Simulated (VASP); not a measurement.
A run of VASP 6.6.1:

File INCAR:

```
SYSTEM = Si
ALGO = Normal
EDIFF = 1E-7
ENCUT = 520
GGA = PE
ISIF = 2
ISMEAR = 0
LASPH = .True.
LCHARG = .True.
LELF = .True.
LREAL = .False.
LVHAR = .True.
LWAVE = .False.
NBANDS = 26
NELM = 60
PREC = Accurate
SIGMA = 0.15
```

Contents of KPOINTS:

```
k-points
0
Gamma
  10 10 10
  0 0 0
```

File POSCAR:

```
Si
1.0
   -3.1983235690      3.1983235690      3.6083486506
    3.1983235690     -3.1983235690      3.6083486506
    3.1983235690      3.1983235690     -3.6083486506
Si
8
Direct
    0.2028545115      0.2028545115      0.2028545115
    0.5000000000      0.0000000000      0.2971454885
    0.2971454885      0.5000000000      0.0000000000
    0.0000000000      0.2971454885      0.5000000000
    0.7971454885      0.7971454885      0.7971454885
    0.5000000000      0.0000000000      0.7028545115
    0.7028545115      0.5000000000      0.0000000000
    0.0000000000      0.7028545115      0.5000000000
```

Potentials or basis: VASP PAW PBE potentials, release 64 (Si).

Command:

```sh
$ cat potpaw_PBE.64/Si/POTCAR > POTCAR
$ mpirun -np 1 vasp_std > vasp.out
```

Hardware: 1 thread of Intel(R) Xeon(R) 6975P-C (Granite Rapids), with other jobs on the host.

**Question.** How long does it take, and how much memory?

**Answer.** Run time: 8.1 min on 1 thread of Intel(R) Xeon(R) 6975P-C (Granite Rapids) (shared host), peak memory 0.6 GiB. Counts: scf iterations 15, k points 171.
